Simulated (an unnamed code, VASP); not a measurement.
**One calculation of HC12, two programs**

INCAR

```
ALGO     = Normal         # electronic algorithm
DIPOL    = 0.5 0.5 0.291
EDIFF    = 1E-7           # SCF threshold, eV
ENCUT    = 520            # plane-wave cutoff, eV
GGA      = CA             # functional
IDIPOL   = 3            
ISIF     = 2              # what is computed and relaxed
ISMEAR   = 0              # smearing method
LASPH    = T              # aspherical terms in the spheres
LCHARG   = T              # write CHGCAR
LDIPOL   = T            
LELF     = T              # ELF
LREAL    = Auto         
LVACPOTAV= T            
LVHAR    = T            
LWAVE    = F              # write WAVECAR
NBANDS   = 68             # bands
NELM     = 100            # most SCF steps
PREC     = Accurate       # precision mode
SIGMA    = 0.05           # smearing width, eV
```

File KPOINTS:

```
k-points
0
Gamma
  6 4 1
```

File POSCAR:

```
HC12
1.0
    4.8892663280      0.0000000000      0.0000000000
   -2.4446331640      6.7739291692      0.0000000000
    0.0000000000      0.0000000000     22.7684096771
C H
24 2
Direct
    0.4020794403      0.3041588806      0.1756820110
    0.4020794403      0.8041588805      0.1756820110
    0.9020794403      0.3041588806      0.1756820110
    0.9020794403      0.8041588805      0.1756820110
    0.1630408159      0.3260816317      0.2059829668
    0.1630408159      0.8260816317      0.2059829668
    0.6630408159      0.3260816317      0.2059829668
    0.6630408159      0.8260816317      0.2059829668
    0.1846395683      0.3692791367      0.2666259491
    0.1846395683      0.8692791367      0.2666259491
    0.6846395683      0.3692791367      0.2666259491
    0.6846395683      0.8692791367      0.2666259491
    0.4461625696      0.3923265051      0.2960492075
    0.4461625696      0.8923265051      0.2960492075
    0.9461625696      0.3923265051      0.2960492075
    0.9461625696      0.8923265051      0.2960492075
    0.4715644646      0.4431294558      0.3591099590
    0.4715644646      0.9431294558      0.3591099590
    0.9715644646      0.4431294558      0.3591099590
    0.9715644646      0.9431294558      0.3591099590
    0.2327030006      0.4654044969      0.3851129614
    0.2327030006      0.9654044969      0.3851129614
    0.7327030006      0.4654044969      0.3851129614
    0.7327030006      0.9654044969      0.3851129614
    0.2327030006      0.8102296071      0.4048771876
    0.2327030006      1.1205793867      0.4048771876
```

Input for the unnamed code:

```yaml
crystal:
  lattice:
    - [4.889266328, 0.0, 0.0]
    - [-2.444633164, 6.7739291692, 0.0]
    - [0.0, 0.0, 22.7684096771]
  atoms:
    - { symbol: C, position: [0.4020794403, 0.3041588806, 0.175682011] }
    - { symbol: C, position: [0.4020794403, 0.8041588805, 0.175682011] }
    - { symbol: C, position: [0.9020794403, 0.3041588806, 0.175682011] }
    - { symbol: C, position: [0.9020794403, 0.8041588805, 0.175682011] }
    - { symbol: C, position: [0.1630408159, 0.3260816317, 0.2059829668] }
    - { symbol: C, position: [0.1630408159, 0.8260816317, 0.2059829668] }
    - { symbol: C, position: [0.6630408159, 0.3260816317, 0.2059829668] }
    - { symbol: C, position: [0.6630408159, 0.8260816317, 0.2059829668] }
    - { symbol: C, position: [0.1846395683, 0.3692791367, 0.2666259491] }
    - { symbol: C, position: [0.1846395683, 0.8692791367, 0.2666259491] }
    - { symbol: C, position: [0.6846395683, 0.3692791367, 0.2666259491] }
    - { symbol: C, position: [0.6846395683, 0.8692791367, 0.2666259491] }
    - { symbol: C, position: [0.4461625696, 0.3923265051, 0.2960492075] }
    - { symbol: C, position: [0.4461625696, 0.8923265051, 0.2960492075] }
    - { symbol: C, position: [0.9461625696, 0.3923265051, 0.2960492075] }
    - { symbol: C, position: [0.9461625696, 0.8923265051, 0.2960492075] }
    - { symbol: C, position: [0.4715644646, 0.4431294558, 0.359109959] }
    - { symbol: C, position: [0.4715644646, 0.9431294558, 0.359109959] }
    - { symbol: C, position: [0.9715644646, 0.4431294558, 0.359109959] }
    - { symbol: C, position: [0.9715644646, 0.9431294558, 0.359109959] }
    - { symbol: C, position: [0.2327030006, 0.4654044969, 0.3851129614] }
    - { symbol: C, position: [0.2327030006, 0.9654044969, 0.3851129614] }
    - { symbol: C, position: [0.7327030006, 0.4654044969, 0.3851129614] }
    - { symbol: C, position: [0.7327030006, 0.9654044969, 0.3851129614] }
    - { symbol: H, position: [0.2327030006, 0.8102296071, 0.4048771876] }
    - { symbol: H, position: [0.2327030006, 1.1205793867, 0.4048771876] }
basis:
  ecutwfc: 420
kpoints:
  mp_grid: { grid: [6, 4, 1] }
hamiltonian:
  xc: lda
  pseudopotentials: { kind: paw, paw: { folder: soft_1 } }
scf:
  occupations: { method: gaussian, width: 0.05 }
output:
  forces: true
  eigenvalues: true
efield:
  axis: 3
  dipole_correction: true
  ramp_width: 0.04
```

Alike in both runs: task single point; functional LDA; k mesh 6 × 4 × 1; occupations gaussian, width 0.05 eV; no spin polarisation.

```csv
,VASP,unnamed code
version,VASP 6.6.1,unnamed code
potentials or method,"VASP PAW LDA potentials, release 64 (C, H)","scalar-relativistic, plane waves, PAW"
plane-wave cutoff (eV),520,420
valence electrons in the cell,98,98
```

|  | VASP | unnamed code | unnamed code less VASP |
| --- | --- | --- | --- |
| gap on the k mesh at the Fermi level (eV) | none | none | - |
| rms of the force components (eV/Å) | 1.441 | 1.446 | +0.0050 |
| work function, face that differs most (eV) | 7.05 | 7.05 | +0.001 |

The unnamed code warns that its potentials were made for another functional, while VASP's fit it. LDA's correlation is that of Perdew and Zunger in VASP and of Perdew and Wang (1992) in the unnamed code. Atom by atom the forces differ by 0.022 eV/Å (rms over components). A gap of «none» marks a metal or a gap that the smearing closes.

Cost of the runs:

|  | unnamed code | VASP |
| --- | --- | --- |
| wall time | 80 s | not given |
| run on | 2 threads | 1 core |
| processor | Arm Neoverse N1 | Intel Xeon Platinum 8259CL (Skylake/Cascade Lake) |
| launch command | `dft run input.yaml --threads 2 --pin off --max-ram 6144MiB --backend cpu --events-out ev --progress --plain --runs-dir out` | `mpirun -np 1 vasp_std > vasp.out` |

Each time is that of a single run on a host shared with other jobs, which can slow it. A time includes anything else that the run computed. The unnamed code was a development build. These times show the scale of the cost.
